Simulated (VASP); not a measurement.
A run of VASP 6.6.1 is set up as follows.

Contents of POSCAR:

```
Ba2FeHS6
1.0
    0.0000000000      4.5661434900      4.5661434900
    4.5661434900      0.0000000000      4.5661434900
    4.5661434900      4.5661434900      0.0000000000
Ba H S Fe
2 1 6 1
Direct
    0.2500000000      0.2500000000      0.2500000000
    0.7500000000      0.7500000000      0.7500000000
    0.0000000000      0.0000000000      0.0000000000
    0.7682000000      0.2318000000      0.2318000000
    0.2318000000      0.7682000000      0.2318000000
    0.2318000000      0.7682000000      0.7682000000
    0.7682000000      0.2318000000      0.7682000000
    0.2318000000      0.2318000000      0.7682000000
    0.7682000000      0.7682000000      0.2318000000
    0.5000000000      0.5000000000      0.5000000000
```

Contents of INCAR.step1:

```
PREC = Accurate ; ENCUT = 520
ISMEAR = -1 ; SIGMA = 0.0485
LREAL = F ; LASPH = T
NELM = 150 ; LMAXMIX = 4
LDAU = T ; LDAUTYPE = 1
LDAUL = -1 -1 -1 2 ; LDAUU = 0 0 0 7.12
LDAUJ = 0 0 0 0.8 ; NBANDS = 44
GGA = PE ; ALGO = Normal
EDIFF = 1E-4 ; LWAVE = T
LCHARG = F
```

File INCAR.step2:

```
PREC = Accurate ; ENCUT = 520
EDIFF = 1E-7 ; ISMEAR = -1
SIGMA = 0.0485 ; LREAL = F
LASPH = T ; NELM = 150
ALGO = Normal ; ISIF = 2
LWAVE = F ; LCHARG = F
LMAXMIX = 4 ; LDAU = T
LDAUTYPE = 1 ; LDAUL = -1 -1 -1 2
LDAUU = 0 0 0 7.12 ; LDAUJ = 0 0 0 0.8
LDAUPRINT = 1 ; METAGGA = R2SCAN
LMIXTAU = T ; NBANDS = 44
ISTART = 1
```

Contents of KPOINTS:

```
Automatic mesh
0
Gamma
  7 7 7
```

Potentials or basis: VASP PAW PBE potentials, release 64 (Ba_sv, H, S, Fe).

The run is started by

```console
$ cat potpaw_PBE.64/Ba_sv/POTCAR potpaw_PBE.64/H/POTCAR potpaw_PBE.64/S/POTCAR potpaw_PBE.64/Fe/POTCAR > POTCAR
$ cp INCAR.step1 INCAR
$ mpirun -np 1 vasp_std > vasp.out
$ cp INCAR.step2 INCAR
$ mpirun -np 1 vasp_std > vasp.out
```

(1) Predict the band gap on the k mesh.

(2) Predict the largest force.

## Answers

(1) zero (an odd number of electrons rules out a gap without spin polarisation).

(2) 0.963 eV/Å.

Caveat: the PAW data sets were made with another functional, which shifts forces and pressure a little; spin-orbit coupling is left out, which moves the levels of the heavy elements; the run has no spin polarisation; U without spin polarisation on a metal has little footing.

The r2SCAN+U single point behind this (10 atoms in its input) needed 24 min on one MPI rank of Intel Xeon 8259CL. The host was shared with other jobs, which can slow a run.
